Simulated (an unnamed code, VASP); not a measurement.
**AlAs in VASP and in the unnamed code**

```
Al As
1.0
     0.00000    2.83893    2.83893
     2.83893    0.00000    2.83893
     2.83893    2.83893    0.00000
Al As
1 1
Direct
  0.00000 0.00000 0.00000
  0.25000 0.25000 0.25000
```

Alike in both runs: task single point; functional PBE; k mesh 8 × 8 × 8; non-collinear spin, spin-orbit coupling.

|  | VASP | unnamed code |
| --- | --- | --- |
| version | VASP 6.6.1 | unnamed code |
| potentials or method | VASP PAW PBE potentials, release 64 (Al, As) | plane waves, PAW |
| plane-wave cutoff (eV) | 500 | 420 |
| occupations | gaussian, width 0.01 eV | fixed |
| valence electrons in the cell | 8 | 18 |

VASP gave:

- pressure (GPa): 2.1
- net moment per atom (μB): 0.00

Task: Which values does the unnamed code return?

Result: Pressure (GPa): 1.9; net moment per atom (μB): 0.00.

VASP's potentials hold 8 valence electrons a cell and the unnamed code's 18, so a difference there can come from the potentials and not from the codes.

Time and hardware:

|  | VASP | unnamed code |
| --- | --- | --- |
| wall time | not given | 4.4 s |
| run on | 1 core | 2 threads |
| processor | Intel Xeon Platinum 8559C (Emerald Rapids) | not recorded |
| launch command | `mpirun -np 1 vasp_ncl > vasp.out` | `dft run input.yaml --threads 2 --pin off --max-ram 2211MiB --backend cpu --events-out ev --progress --plain --runs-dir out` |

Each run was timed once on a host shared with other jobs, which can slow it. A time includes anything else that the run computed. The unnamed code was a development build.
